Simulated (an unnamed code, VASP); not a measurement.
One calculation of La2AsN, two programs

File INCAR:

```
SYSTEM = La2AsN
ALGO = Normal
EDIFF = 1E-6
ENCUT = 600
GGA = PE
GGA_COMPAT = .False.
ISIF = 2
ISMEAR = -1
LASPH = .True.
LCHARG = .True.
LELF = .True.
LMAXMIX = 6
LREAL = .False.
LVHAR = .True.
LWAVE = .False.
NBANDS = 24
NELM = 200
PREC = Accurate
SIGMA = 0.02
```

The input KPOINTS:

```
k-points
0
Gamma
  6 6 4
  0 0 0
```

The input POSCAR:

```
La2AsN
1.0
    4.0734925006      0.0000000000      0.0000000000
    0.0000000000      4.0734925006      0.0000000000
    0.0000000000      0.0000000000      5.7833955059
N La As
1 2 1
Direct
    0.0000000000      0.0000000000      0.0000000000
    0.0000000000      0.0000000000      0.5000000000
    0.5000000000      0.5000000000      0.0000000000
    0.5000000000      0.5000000000      0.5000000000
```

Input for the unnamed code:

```yaml
crystal:
  lattice:
    - [4.0734925006, 0.0, 0.0]
    - [0.0, 4.0734925006, 0.0]
    - [0.0, 0.0, 5.7833955059]
  atoms:
    - { symbol: "N", position: [0.0, 0.0, 0.0] }
    - { symbol: La, position: [0.0, 0.0, 0.5] }
    - { symbol: As, position: [0.5, 0.5, 0.5] }
    - { symbol: La, position: [0.5, 0.5, 0.0] }
kpoints:
  mp_grid: { grid: [6, 6, 4] }
hamiltonian:
  xc: pbe
scf:
  occupations: { method: fermi_dirac, width: 0.02 }
  n_extra_bands: 5
output:
  forces: true
  stress: true
  eigenvalues: true
```

Alike in both runs: task single point; functional PBE; k mesh 6 × 6 × 4; occupations fermi-dirac, width 0.02 eV; no spin polarisation.

|  | VASP | unnamed code |
| --- | --- | --- |
| version | VASP 6.6.1 | unnamed code |
| potentials or method | VASP PAW PBE potentials, release 64 (N, La, As) | plane waves, PAW |
| plane-wave cutoff (eV) | 600 | 420 |
| valence electrons in the cell | 32 | 42 |

|  | VASP | unnamed code | unnamed code less VASP |
| --- | --- | --- | --- |
| pressure (GPa) | 2.4 | 2.5 | +0.10 |

The functional is the same, so the differences come from potentials, cutoffs and numerics. VASP's potentials hold 32 valence electrons a cell and the unnamed code's 42, so a difference there can come from the potentials and not from the codes.

Spin-orbit coupling is off throughout.

Time and hardware:

- unnamed code: 2.8 s of wall time on 2 threads of an Arm Neoverse V2, started by `dft run input.yaml --threads 2 --pin off --max-ram 2764MiB --backend cpu --events-out ev --progress --plain --runs-dir out`.

Each time is that of a single run on a host shared with other jobs, which can slow it. A run may also have computed things that aren't shown. The unnamed code was a development build.
